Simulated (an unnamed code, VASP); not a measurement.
One calculation of BaW3, two programs

The input INCAR:

```
SYSTEM = BaW3
PREC = Accurate
ENCUT = 600
EDIFF = 1E-7
ISMEAR = 0
SIGMA = 0.1
LREAL = .False.
LASPH = .True.
NELM = 60
ALGO = Fast
ISIF = 3
LWAVE = .False.
LCHARG = .False.
GGA = PE
IBRION = 2
NSW = 100
EDIFFG = -0.01
```

File KPOINTS:

```
Automatic mesh
0
Gamma
  12 12 12
  0 0 0
```

The input POSCAR:

```
BaW3
1.0
    4.2904974890      0.0000000000      0.0000000000
    0.0000000000      4.2904974890      0.0000000000
    0.0000000000      0.0000000000      4.2904974890
Ba W
1 3
Direct
    0.0000000000      0.0000000000      0.0000000000
    0.0000000000      0.5000000000      0.5000000000
    0.5000000000      0.0000000000      0.5000000000
    0.5000000000      0.5000000000      0.0000000000
```

Input for the unnamed code:

```yaml
crystal:
  lattice:
    - [4.290497489, 0.0, 0.0]
    - [0.0, 4.290497489, 0.0]
    - [0.0, 0.0, 4.290497489]
  atoms:
    - { symbol: Ba, position: [0.0, 0.0, 0.0] }
    - { symbol: W, position: [0.0, 0.5, 0.5] }
    - { symbol: W, position: [0.5, 0.0, 0.5] }
    - { symbol: W, position: [0.5, 0.5, 0.0] }
basis:
  ecutwfc: 420
kpoints:
  mp_grid: { grid: [12, 12, 12] }
hamiltonian:
  xc: pbe
scf:
  occupations: { method: gaussian, width: 0.1 }
output:
  forces: true
  stress: true
  eigenvalues: true
relax:
  adjacent_minimum: "off"
  f_tol: 0.01
  max_steps: 80
  cell: { stress_tol: 0.05 }
```

Alike in both runs: task relaxation of cell and atoms; functional PBE; k mesh 12 × 12 × 12; occupations gaussian, width 0.1 eV; no spin polarisation.

```csv
,VASP,unnamed code
version,VASP 6.6.1,unnamed code
potentials or method,"VASP PAW PBE potentials, release 64 (Ba_sv, W_sv)","scalar-relativistic, plane waves, PAW"
plane-wave cutoff (eV),600,420
valence electrons in the cell,52,52
```

```tsv
	VASP	unnamed code	unnamed code less VASP
gap on the k mesh at the Fermi level, each at its own relaxed structure (eV)	none	none	-
relaxed volume (Å³/atom)	20.35	19.93	-0.418
relaxed length of the cell vector where the two differ most in proportion (Å)	4.334	4.304	-0.0299
```

A gap of «none» marks a metal or a gap that the smearing closes.

Neither program's run includes spin-orbit coupling.

Cost of the runs:

|  | unnamed code | VASP |
| --- | --- | --- |
| wall time | 57 s | not given |
| run on | 1 thread | 1 core |
| processor | Arm Neoverse V1 | Intel Xeon Platinum 8488C (Sapphire Rapids) |
| launch command | `dft run input.yaml --threads 1 --pin off --max-ram 2560MiB --backend cpu --events-out ev --progress --plain --runs-dir out` | `mpirun -np 1 vasp_std > vasp.out` |

Each run was timed once on a shared host, so it is rough. The unnamed code's time covers its whole relaxation, of 4 steps. The unnamed code was a development build.
